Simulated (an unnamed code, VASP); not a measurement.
## KHfO2: VASP beside the unnamed code

```
K Hf O
1.0
     4.05981    0.00000    0.00000
    -2.02990    3.51589    0.00000
     0.00000    0.00000    6.24836
K Hf O
1 1 2
Direct
  0.00000 0.00000 0.50000
  0.00000 0.00000 0.00000
  0.33333 0.66667 0.50000
  0.66667 0.33333 0.50000
```

Alike in both runs: task relaxation of cell and atoms; functional PBE; k mesh 12 × 12 × 8; occupations gaussian, width 0.1 eV; no spin polarisation.

|  | VASP | unnamed code |
| --- | --- | --- |
| version | VASP 6.6.1 | unnamed code |
| potentials or method | VASP PAW PBE potentials, release 64 (K_sv, Hf_pv, O) | scalar-relativistic, plane waves, PAW |
| plane-wave cutoff (eV) | 600 | 420 |
| valence electrons in the cell | 31 | 47 |

The unnamed code gave:

| Item | Value |
| --- | --- |
| gap on the k mesh at the Fermi level, each at its own relaxed structure (eV) | none |
| relaxed volume (Å³/atom) | 22.31 |
| relaxed length of the cell vector where the two differ most in proportion (Å) | 6.245 |

Estimate VASP's values.

gap on the k mesh at the Fermi level, each at its own relaxed structure (eV): none; relaxed volume (Å³/atom): 22.38; relaxed length of the cell vector where the two differ most in proportion (Å): 6.218.

A gap of «none» marks a metal or a gap that the smearing closes. VASP's potentials hold 31 valence electrons a cell and the unnamed code's 47, so a difference there can come from the potentials and not from the codes.

Neither program's run includes spin-orbit coupling.

Cost of the runs:

|  | VASP | unnamed code |
| --- | --- | --- |
| wall time | not given | 43 s |
| run on | 1 core | 1 thread |
| processor | Intel Xeon 6975P-C (Granite Rapids) | Intel Xeon Platinum 8259CL (Skylake/Cascade Lake) |
| launch command | `mpirun -np 1 vasp_std > vasp.out` | `dft run input.yaml --threads 1 --pin off --max-ram 2560MiB --backend cpu --events-out ev --progress --plain --runs-dir out` |

Each run was timed once on a shared host, so it is rough. The unnamed code's time covers its whole relaxation, of 3 steps. The unnamed code was a development build. These times show the scale of the cost.
